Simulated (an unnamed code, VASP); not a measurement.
**GaSb: VASP beside the unnamed code**

Contents of POSCAR:

```
GaSb
1.0
    0.0000000000      3.0792588685      3.0792588685
    3.0792588685      0.0000000000      3.0792588685
    3.0792588685      3.0792588685      0.0000000000
Sb Ga
1 1
Direct
    0.7500000000      0.7500000000      0.7500000000
    0.0000000000      0.0000000000      0.0000000000
```

Contents of INCAR.step1:

```
PREC = Accurate
ENCUT = 520
EDIFF = 1E-5
ISMEAR = -1
SIGMA = 0.05
LREAL = F
LASPH = T
NELM = 60
ALGO = Normal
ISIF = 2
LWAVE = T
LCHARG = F
GGA = PE
NBANDS = 16
```

The input INCAR.step2:

```
PREC = Accurate
ENCUT = 520
EDIFF = 1E-7
ISMEAR = -1
SIGMA = 0.05
LREAL = F
LASPH = T
NELM = 60
ALGO = Normal
ISIF = 2
LWAVE = F
LCHARG = F
METAGGA = R2SCAN
LHFCALC = T
AEXX = 0.5
LMIXTAU = T
PRECFOCK = Normal
ISTART = 1
NBANDS = 16
```

KPOINTS

```
regular mesh
0
Gamma
  4 4 4
```

The input input.yaml:

```yaml
crystal:
  lattice:
    - [0.0, 3.0792588685, 3.0792588685]
    - [3.0792588685, 0.0, 3.0792588685]
    - [3.0792588685, 3.0792588685, 0.0]
  atoms:
    - { symbol: Sb, position: [0.75, 0.75, 0.75] }
    - { symbol: Ga, position: [0.0, 0.0, 0.0] }
hamiltonian:
  xc: r2scan50
  pseudopotentials: { kind: paw }
kpoints:
  mp_grid: { grid: [4, 4, 4] }
scf:
  occupations: { method: fermi_dirac, width: 0.05 }
output:
  forces: true
  stress: true
  eigenvalues: true
  write_density: true
  write_potential: true
  elf: true
  volumetric_format: npy
```

Alike in both runs: task single point; functional r2SCAN50; k mesh 4 × 4 × 4; occupations fermi-dirac, width 0.05 eV; no spin polarisation.

|  | VASP | unnamed code |
| --- | --- | --- |
| version | VASP 6.6.1 | unnamed code |
| potentials or method | VASP PAW PBE potentials, release 64 (Sb, Ga_d) | unnamed-code PAW |
| plane-wave cutoff (eV) | 520 | 500 |
| valence electrons in the cell | 18 | 28 |

|  | VASP | unnamed code | unnamed code less VASP |
| --- | --- | --- | --- |
| gap on the k mesh at the Fermi level (eV) | 3.26 | 2.89 | -0.376 |
| least direct gap on the mesh (eV) | 3.26 | 2.89 | -0.376 |
| pressure (GPa) | -4.9 | -2.6 | +2.33 |

VASP's potentials were made for PBE, not for r2SCAN50. One of these differences is far larger than is usual between the two programs; its cause wasn't traced. The functional is the same, so the differences come from potentials, cutoffs and numerics. VASP's potentials hold 18 valence electrons a cell and the unnamed code's 28, so a difference there can come from the potentials and not from the codes.

The k mesh is coarse, so the values compare programs but aren't converged. Neither program's run includes spin-orbit coupling.

Cost of the runs:

|  | VASP | unnamed code |
| --- | --- | --- |
| wall time | not given | 30 s |
| run on | 1 core | 2 threads |
| processor | Intel Xeon 8259CL | Intel Xeon Platinum 8375C (Ice Lake) |
| launch command | `mpirun -np 1 vasp_std > vasp.out` | `dft run input.yaml --threads 2 --pin off --max-ram 5632MiB --backend cpu --events-out ev --progress --plain --runs-dir out` |

Each time is that of a single run on a shared host, so it is rough. A run may also have computed things that aren't shown. The unnamed code was a development build. These times show the scale of the cost.
